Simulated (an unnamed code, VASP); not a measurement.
## Si3C4: VASP beside the unnamed code

File INCAR:

```
SYSTEM = Si3C4
PREC = Accurate
ENCUT = 600
EDIFF = 1E-7
ISMEAR = 0
SIGMA = 0.1
LREAL = .False.
LASPH = .True.
NELM = 60
ALGO = Normal
ISIF = 3
LWAVE = .False.
LCHARG = .False.
GGA = PE
IBRION = 2
NSW = 100
EDIFFG = -0.01
```

KPOINTS

```
regular mesh
0
Gamma
  12 12 6
  0 0 0
```

The input POSCAR:

```
Si3C4
1.0
    3.4135919821      0.0000000000      0.0000000000
    0.0000000000      3.4135919821      0.0000000000
    0.0000000000      0.0000000000      6.3414837189
Si C
3 4
Direct
    0.5000000000      0.0000000000      0.4546177074
    0.0000000000      0.5000000000      0.4546177074
    0.0000000000      0.0000000000      0.1590763614
    0.0000000000      0.0000000000      0.8590797271
    0.5000000000      0.0000000000      0.7895927519
    0.0000000000      0.5000000000      0.7895927519
    0.5000000000      0.5000000000      0.8025058630
```

Input for the unnamed code:

```yaml
crystal:
  lattice:
    - [3.4135919821, 0.0, 0.0]
    - [0.0, 3.4135919821, 0.0]
    - [0.0, 0.0, 6.3414837189]
  atoms:
    - { symbol: Si, position: [0.5, 0.0, 0.4546177074] }
    - { symbol: Si, position: [0.0, 0.5, 0.4546177074] }
    - { symbol: Si, position: [0.0, 0.0, 0.1590763614] }
    - { symbol: C, position: [0.0, 0.0, 0.8590797271] }
    - { symbol: C, position: [0.5, 0.0, 0.7895927519] }
    - { symbol: C, position: [0.0, 0.5, 0.7895927519] }
    - { symbol: C, position: [0.5, 0.5, 0.802505863] }
basis:
  ecutwfc: 420
kpoints:
  mp_grid: { grid: [12, 12, 6] }
hamiltonian:
  xc: pbe
scf:
  occupations: { method: gaussian, width: 0.1 }
output:
  forces: true
  stress: true
  eigenvalues: true
  write_density: true
  write_potential: true
  elf: true
  volumetric_format: npy
relax:
  adjacent_minimum: "off"
  f_tol: 0.01
  max_steps: 80
  cell: { stress_tol: 0.05 }
```

Alike in both runs: task relaxation of cell and atoms; functional PBE; k mesh 12 × 12 × 6; occupations gaussian, width 0.1 eV; no spin polarisation.

|  | VASP | unnamed code |
| --- | --- | --- |
| version | VASP 6.6.1 | unnamed code |
| potentials or method | VASP PAW PBE potentials, release 64 (Si, C) | scalar-relativistic, plane waves, PAW |
| plane-wave cutoff (eV) | 600 | 420 |
| valence electrons in the cell | 28 | 28 |

|  | VASP | unnamed code | unnamed code less VASP |
| --- | --- | --- | --- |
| gap on the k mesh at the Fermi level, each at its own relaxed structure (eV) | none | none | - |
| relaxed volume (Å³/atom) | 10.52 | 10.52 | +0.007 |
| relaxed length of the cell vector where the two differ most in proportion (Å) | 6.327 | 6.334 | +0.0061 |

A gap of «none» marks a metal or a gap that the smearing closes.

Time and hardware:

- unnamed code: 145 s of wall time on 1 thread of an Arm Neoverse N1, started by `dft run input.yaml --threads 1 --pin off --max-ram 2560MiB --backend cpu --events-out ev --progress --plain --runs-dir out`.

Each time is that of a single run on a host shared with other jobs, which can slow it. The unnamed code's time covers its whole relaxation, of 4 steps. The unnamed code was a development build. These times show the scale of the cost.
